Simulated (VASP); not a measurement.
System: BAs, a slab with vacuum.

```xyz
2
Lattice="3.3620 0.0000 0.0000 -1.6810 2.9116 0.0000 0.0000 0.0000 15.0000" Properties=species:S:1:pos:R:3 pbc="T T T"
B     0.0000    1.9411    7.5000
As    1.6810    0.9705    7.5000
```

Base run:

- Program: VASP 6.6.1
- Functional: r2SCAN
- Potentials or basis: VASP PAW PBE potentials, release 64 (B, As)
- Cutoff: 460 eV
- k mesh: 9 × 9 × 1
- Occupations: fermi-dirac, width 0.05 eV
- Spin: no spin polarisation

Its results: band gap on the k mesh 0.98 eV.

The run is repeated on the same cell with these changes: functional from r2SCAN to PBEsol; cutoff from 460 eV to 420 eV; further incar settings from ALGO = Normal; EDIFF = 1e-06; NBANDS = 11 to ALGO = Normal; EDIFF = 1e-06; NBANDS = 11; NELMDL = -8. What comes out?

Band gap on the k mesh 0.73 eV.

Caveats: there is no dipole correction, which matters where the two faces differ; semilocal functionals underestimate gaps, and a narrow one can read as zero (at least some runs).

A k mesh can miss the band edges.

Wall times with 2 atoms in the input: PBEsol single point, 25 s; r2SCAN single point, 90 s. They ran on one MPI rank of Intel Xeon (Emerald Rapids). Launch command: `mpirun -np 1 vasp_std > vasp.out`. Each time covers all that its run computed. The hosts were shared, so the times are rough.
